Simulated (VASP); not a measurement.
# Cd (P6_3/mmc) in VASP: further runs, part 2 of 2

VASP 6.6.1.

## 3. Single point, PBE

Input file INCAR:

```
ALGO = Normal
EDIFF = 1E-6
ENCUT = 520
GGA = PE
ISIF = 2
ISMEAR = 0
LASPH = True
LCHARG = False
LREAL = False
LWAVE = False
NBANDS = 19
NELM = 100
PREC = Accurate
SIGMA = 0.01
```

Input file KPOINTS:

```
k-points
0
Gamma
  12 12 6
```

Input file POSCAR:

```
Cd
1.0
    3.0007103730      0.0000000000      0.0000000000
   -1.5003551865      2.5986914124      0.0000000000
    0.0000000000      0.0000000000      5.9261569577
Cd
2
Direct
    0.3333333333      0.6666666667      0.2500000000
    0.6666666667      0.3333333333      0.7500000000
```

Potentials or basis: VASP PAW PBE potentials, release 64 (Cd).

On the command line:

```
cat potpaw_PBE.64/Cd/POTCAR > POTCAR
mpirun -np 1 vasp_std > vasp.out
```

OUTCAR:

```text
EDIFF = 1E-6
   ENCUT = 520
   GGA = PE
   ISIF = 2
   ISMEAR = 0
   LASPH = True
   LREAL = False
   NELM = 100
   PREC = Accurate

 ion  position               nearest neighbor table
   1  0.333  0.667  0.250-   2 3.43   2 3.43   2 3.43   2 3.43   2 3.43   2 3.43
   2  0.667  0.333  0.750-   1 3.43   1 3.43   1 3.43   1 3.43   1 3.43   1 3.43

  LATTYP: Found a hexagonal cell.
 ALAT       =     3.0007103730
 C/A-ratio  =     1.9749180098

  Lattice vectors:

 A1 = (   3.0007103730,   0.0000000000,   0.0000000000)
 A2 = (  -1.5003551865,   2.5986914124,   0.0000000000)
 A3 = (   0.0000000000,   0.0000000000,   5.9261569577)

Analysis of symmetry for initial positions (statically):
=====================================================================
 Subroutine PRICEL returns:
 Original cell was already a primitive cell.

 Routine SETGRP: Setting up the symmetry group for a
 hexagonal supercell.

 Subroutine GETGRP returns: Found 24 space group operations
 (whereof 12 operations were pure point group operations)
 out of a pool of 24 trial point group operations.

The static configuration has the point symmetry D_3d.
 The point group associated with its full space group is D_6h.

Analysis of symmetry for dynamics (positions and initial velocities):
=====================================================================
 Subroutine PRICEL returns:
 Original cell was already a primitive cell.

 Routine SETGRP: Setting up the symmetry group for a
 hexagonal supercell.

 Subroutine GETGRP returns: Found 24 space group operations
 (whereof 12 operations were pure point group operations)
 out of a pool of 24 trial point group operations.

The dynamic configuration has the point symmetry D_3d.
 The point group associated with its full space group is D_6h.

 Subroutine INISYM returns: Found 24 space group operations
 (whereof 12 operations are pure point group operations),
 and found     1 'primitive' translations

----------------------------------------------------------------------------------------

                                     Primitive cell

  volume of cell :      46.2117

  direct lattice vectors                    reciprocal lattice vectors
     3.000710373  0.000000000  0.000000000     0.333254422  0.192404530  0.000000000
    -1.500355186  2.598691412  0.000000000     0.000000000  0.384809060  0.000000000
     0.000000000  0.000000000  5.926156958     0.000000000  0.000000000  0.168743421

  length of vectors
     3.000710373  3.000710373  5.926156958     0.384809060  0.384809060  0.168743421

  position of ions in fractional coordinates (direct lattice)
     0.333333333  0.666666667  0.250000000
     0.666666667  0.333333333  0.750000000

  ion indices of the primitive-cell ions
   primitive index   ion index
                 1           1
                 2           2

----------------------------------------------------------------------------------------

 KPOINTS: k-points

Automatic generation of k-mesh.
 Grid dimensions read from file:
 generate k-points for:   12   12    6

 Generating k-lattice:

  Cartesian coordinates                     Fractional coordinates (reciprocal lattice)
     0.027771202  0.016033711  0.000000000     0.083333333  0.000000000  0.000000000
     0.000000000  0.032067422  0.000000000     0.000000000  0.083333333  0.000000000
     0.000000000  0.000000000  0.028123904     0.000000000  0.000000000  0.166666667

  Length of vectors
     0.032067422  0.032067422  0.028123904

  Shift w.r.t. Gamma in fractional coordinates (k-lattice)
     0.000000000  0.000000000  0.000000000

 Subroutine IBZKPT returns following result:
 ===========================================

 Found     76 irreducible k-points:

 Following reciprocal coordinates:
            Coordinates               Weight
  0.000000  0.000000  0.000000      1.000000
  0.083333 -0.000000  0.000000      6.000000
  0.166667  0.000000  0.000000      6.000000
  0.250000  0.000000  0.000000      6.000000
  0.333333  0.000000  0.000000      6.000000
  0.416667  0.000000  0.000000      6.000000
[... 16 lines left out ...]
  0.250000  0.000000  0.166667     12.000000
  0.333333  0.000000  0.166667     12.000000
 [... further k-points ...]
   k-points           NKPTS =     76   k-points in BZ     NKDIM =     76   number of bands    NBANDS=     19
   number of dos      NEDOS =    301   number of ions     NIONS =      2
   total plane-waves  NPLWV =  27648
   dimension x,y,z NGX =    24 NGY =   24 NGZ =   48
   dimension x,y,z NGXF=    48 NGYF=   48 NGZF=   96
   ions per type =               2
   NGX,Y,Z   is equivalent  to a cutoff of  13.30, 13.30, 13.47 a.u.
   NGXF,Y,Z  is equivalent  to a cutoff of  26.59, 26.59, 26.93 a.u.
 SYSTEM =  unknown system
   PREC   = accura    normal or accurate (medium, high low for compatibility)
   ISTART =      0    job   : 0-new  1-cont  2-samecut
   ICHARG =      2    charge: 1-file 2-atom 10-const
   ISPIN  =      1    spin polarized calculation?
   LNONCOLLINEAR =      F non collinear calculations
   LSORBIT =      F    spin-orbit coupling
   LASPH  =      T    aspherical Exc in radial PAW
   ENCUT  =  520.0 eV  38.22 Ry    6.18 a.u.   5.58  5.58 11.02*2*pi/ulx,y,z
   NELM   =    100;   NELMIN=  2; NELMDL= -5     # of ELM steps
   EDIFF  = 0.1E-05   stopping-criterion for ELM
   LREAL  =      F    real-space projection
   EDIFFG = 0.1E-04   stopping-criterion for IOM
   NSW    =      0    number of steps for IOM
   IBRION =     -1    ionic relax: 0-MD 1-quasi-New 2-CG
   NFREE  =      0    steps in history (QN), initial steepest desc. (CG)
   ISIF   =      2    stress and relaxation
   ISYM   =      2    0-nonsym 1-usesym 2-fastsym
   POTIM  = 0.5000    time-step for ionic-motion
   TEBEG  =    0.0;   TEEND  =   0.0 temperature during run
   PSTRESS=    0.0 pullay stress
   NELECT =      24.0000    total number of electrons
   NUPDOWN=      -1.0000    fix difference up-down
   EMIN   =  10.00;   EMAX   =-10.00  energy-range for DOS
   EFERMI =   0.00;   METHOD = LEGACY
   ISMEAR =     0;   SIGMA  =   0.01  broadening in eV -4-tet -1-fermi 0-gaus
   EFERMI_NEDOS =   21; number of points for ismear=-14 and -15
   IALGO  =     38    algorithm
   IMIX   =      4    mixing-type and parameters
     AMIX     =   0.40;   BMIX     =  1.00
     AMIX_MAG =   1.60;   BMIX_MAG =  1.00
  volume/ion in A,a.u.               =      23.11       155.93
  Fermi-wavevector in a.u.,A,eV,Ry     =   1.315915  2.486719 23.560298  1.731633
  Thomas-Fermi vector in A             =   2.446064
   LORBIT       =      0    0 simple, 1 ext, 2 COOP (PROOUT), +10 PAW based schemes
   GGA     = PE    functional components
   LHFCALC =     F    Hartree Fock is set to
   AEXX    =    0.0000 exact exchange contribution
   IVDW    =     0    specifies the selected vdW correction
   LEPSILON=     F    determine dielectric tensor
   LRPA    =     F    only Hartree local field effects (RPA)
 non-spin polarized calculation
 Gauss-broadening in eV      SIGMA  =   0.01
  energy-cutoff  :      520.00
  volume of cell :       46.21
 maximum number of plane-waves:      1271
 NGX is ok and might be reduce to    24

 number of electron      24.0000002 magnetization

 Free energy of the ion-electron system (eV)
  ---------------------------------------------------
  ext. energy  EPLUGINS =         0.00000000
  ---------------------------------------------------
  free energy    TOTEN  =        -1.50171636 eV

  energy without entropy =       -1.50156149  energy(sigma->0) =       -1.50163893

 E-fermi :   2.4410     XC(G=0): -10.6638

 val. band max:        2.4246158829   @ k =   0.2500   0.0833   0.0000
 cond. band min:       2.4431956577   @ k =   0.1667   0.0833   0.1667
 fundamental gap:      0.0185797748
 Fermi energy:         2.4410366037

 k-point     1 :       0.0000    0.0000    0.0000
  band No.  band energies     occupation
      1      -7.1950      2.00000
      2      -7.0215      2.00000
      3      -6.6349      2.00000
      4      -6.6349      2.00000
      5      -6.6009      2.00000
      6      -6.6009      2.00000
[... 11 lines left out ...]
     18      17.4194      0.00000
     19      18.1591      0.00000
[... 485 lines left out ...]
 k-point    24 :       0.3333    0.0000    0.1667
  band No.  band energies     occupation
      1      -7.1949      2.00000
      2      -7.0693      2.00000
      3      -6.7976      2.00000
      4      -6.5609      2.00000
      5      -6.3542      2.00000
      6      -6.2697      2.00000
[... 11 lines left out ...]
     18      14.0219      0.00000
     19      15.3928      0.00000

 [... further k-points ...]

------------------------ aborting loop because EDIFF is reached ----------------------------------------

  FORCE on cell =-STRESS in cart. coord.  units (eV):
  Direction    XX          YY          ZZ          XY          YZ          ZX
  --------------------------------------------------------------------------------------
  -------------------------------------------------------------------------------------
  Total        0.0823625      0.0823625      0.0010740     -0.0000000      0.0000000      0.0000000
  in kB        2.8555381      2.8555381      0.0372346     -0.0000000      0.0000000      0.0000000
  external PRESSURE =       1.9161036 kB  Pullay stress =       0.0000000 kB

 VOLUME and BASIS-vectors are now :
 -----------------------------------------------------------------------------
  energy-cutoff  :      520.00
  volume of cell :       46.21
      direct lattice vectors                 reciprocal lattice vectors
     3.000710373  0.000000000  0.000000000     0.333254422  0.192404530  0.000000000
    -1.500355186  2.598691412  0.000000000     0.000000000  0.384809060  0.000000000
     0.000000000  0.000000000  5.926156958     0.000000000  0.000000000  0.168743421

 POSITION                                       TOTAL-FORCE (eV/Angst)
 -----------------------------------------------------------------------------------
     -0.00000      1.73246      1.48154        -0.000000      0.000000      0.000000
      1.50036      0.86623      4.44462         0.000000     -0.000000      0.000000
 -----------------------------------------------------------------------------------
    total drift:                               -0.000000      0.000000     -0.000000

  FREE ENERGIE OF THE ION-ELECTRON SYSTEM (eV)
  ---------------------------------------------------
  free  energy   TOTEN  =        -1.5017163602 eV

  energy  without entropy=       -1.5015614935  energy(sigma->0) =       -1.50163893
```

Run time: 40 s. Hardware: 1 thread of Intel Xeon Platinum 8259CL at 2.50GHz (Skylake/Cascade Lake), shared host; peak memory 0.2 GiB.

What came out:

```
Free energy            : -1.5017 eV
Pressure               : 0.2 GPa
Band gap on the k mesh : zero (bands 12 and 13 overlap by 4.11 eV)
```

Stress tensor (GPa, compression positive):
```
0.29 0.00 0.00
0.00 0.29 0.00
0.00 0.00 0.00
```

## 4. Single point, PBE

Input file INCAR:

```
SYSTEM = Cd
  PREC = Accurate
  ENCUT = 520
  EDIFF = 1E-7
  ISMEAR = 0
  SIGMA = 0.03
  LREAL = .FALSE.
  LASPH = .TRUE.
  NELM = 100
  ALGO = Normal
  ISIF = 2
  LWAVE = .FALSE.
  LCHARG = .FALSE.
  GGA = PE
  NBANDS = 19
```

Input file KPOINTS:

```
Automatic mesh
0
G
  12 12 6
  0 0 0
```

POSCAR is that of step 3.

On the command line:

```
cat potpaw_PBE.64/Cd/POTCAR > POTCAR
mpirun -np 1 vasp_std > vasp.out
```

Run time: 38 s. Hardware: 1 thread of Intel Xeon Platinum 8259CL at 2.50GHz (Skylake/Cascade Lake), shared host; peak memory 0.2 GiB.

Results (log left out):

```
Free energy            : -1.5021 eV
Pressure               : 0.2 GPa
Band gap on the k mesh : zero (bands 12 and 13 overlap by 4.11 eV)
```

Stress tensor (GPa, compression positive):
```
0.26 0.00 0.00
0.00 0.26 0.00
0.00 0.00 0.11
```

Levels at points of the mesh, in eV from the Fermi level:
```tsv
k point	band 10	band 11	band 12	band 13	band 14	band 15
(0.00, 0.00, 0.00)	-8.38	-8.33	-3.46	-2.81	9.09	13.22
(0.50, 0.00, 0.00)	-8.08	-1.96	-1.55	1.71	2.72	3.07
(0.00, 0.00, 0.50)	-8.46	-7.01	-7.01	2.93	2.93	14.94
(0.50, 0.00, 0.50)	-8.08	-1.23	-1.23	0.14	0.14	7.40
```

## 5. Single point, PBE

Input file INCAR:

```
PREC = Accurate
ENCUT = 520
EDIFF = 1E-7
ISMEAR = 0
SIGMA = 0.1
LREAL = F
LASPH = T
NELM = 80
ALGO = Normal
ISIF = 2
LWAVE = F
LCHARG = F
GGA = PE
NBANDS = 19
```

Input file KPOINTS:

```
Automatic mesh
0
Gamma
  12 12 6
```

POSCAR is that of step 4.

On the command line:

```
cat potpaw_PBE.64/Cd/POTCAR > POTCAR
mpirun -np 1 vasp_std > vasp.out
```

Wall time 40 s (1 thread of Intel Xeon Platinum 8259CL at 2.50GHz (Skylake/Cascade Lake), shared host); peak memory 0.2 GiB.

The run converged. Its results:

| Item | Value |
| --- | --- |
| Free energy | -1.5038 eV |
| Pressure | 0.2 GPa |
| Band gap on the k mesh | zero (bands 12 and 13 overlap by 4.11 eV) |

Levels at points of the mesh, in eV from the Fermi level:
```
           k point  band 8  band 9  band 10  band 11  band 12  band 13  band 14  band 15  band 16  band 17
(0.00, 0.00, 0.00)   -8.57   -8.40    -8.40    -8.34    -3.48    -2.82     9.07    13.20    14.62    14.96
(0.50, 0.00, 0.00)   -8.42   -8.11    -8.10    -1.98    -1.57     1.69     2.71     3.05     5.06     8.63
(0.00, 0.00, 0.50)   -8.47   -8.47    -8.47    -7.03    -7.03     2.91     2.91    14.92    14.92    15.80
(0.50, 0.00, 0.50)   -8.42   -8.10    -8.10    -1.25    -1.25     0.12     0.12     7.39     7.39    10.02
```

## 6. The runs side by side

```tsv
smearing	gap on the mesh (eV)	pressure (GPa)
fermi-dirac 1 eV	none	4.4
gaussian 0.01 eV	none	0.2
gaussian 0.03 eV	none	0.2
gaussian 0.1 eV	none	0.2
```

Alike in all rows: task single point; level PBE; potentials or basis VASP PAW PBE potentials, release 64 (Cd); no spin polarisation; cell as given; k mesh 12 × 12 × 6; cutoff (eV) 520.

Caveats: the cell stands under pressure (at least some runs); so wide a smearing shifts energies and pressures (at least some runs).

Absolute energies hang on the potentials; compare differences alone.

The gap in the log of VASP goes by the Fermi energy; the results here count the filled bands.